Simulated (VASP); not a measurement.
**AlIn2B2As: single point with PBE**

Crystal: AlIn2B2As.

```
Al In B As
1.0
    -1.91819    2.92578    5.26419
     1.91819   -2.92578    5.26419
     1.91819    2.92578   -5.26419
Al In B As
1 2 2 1
Direct
  0.50000 0.50000 0.00000
  0.22267 0.72267 0.50000
  0.77733 0.27733 0.50000
  0.35737 0.00000 0.35737
  0.64263 0.00000 0.64263
  0.00000 0.00000 0.00000
```

The cell was generated, and may not be a known phase.

```yaml
Program: VASP 6.6.1
Task: single point
Functional: PBE
Potentials_or_basis: VASP PAW PBE potentials, release 64 (Al, In_d, B, As)
Cutoff: 500 eV
k_mesh: 5 × 5 × 5
Occupations: gaussian, width 0.2 eV
Spin: no spin polarisation
```

```yaml
Pressure: 0.1 GPa
Largest_force: 0.064 eV/Å
Band_gap_on_the_k_mesh: zero (bands 20 and 21 overlap by 1.34 eV)
```

Forces in eV/Å, atoms in the order of the input:
```
Al   0.000  0.000  0.000
In   0.000  0.000  0.050
In   0.000  0.000 -0.050
B    0.000  0.064  0.000
B    0.000 -0.064  0.000
As   0.000  0.000  0.000
```

Stress tensor (GPa, compression positive):
```
0.18 0.00 0.00
0.00 0.18 0.00
0.00 0.00 0.01
```

Levels at points of the mesh, in eV from the Fermi level:
```csv
k point,band 18,band 19,band 20,band 21,band 22,band 23
"(0.00, 0.00, 0.00)",-1.99,0.25,0.33,1.44,1.67,2.58
```

Wall time 3.4 min on 1 thread of Intel(R) Xeon(R) Processor (Emerald Rapids), with other jobs on the host, peak memory 0.38 GiB.

Caveat: spin-orbit coupling is left out, which moves the levels of the heavy elements.
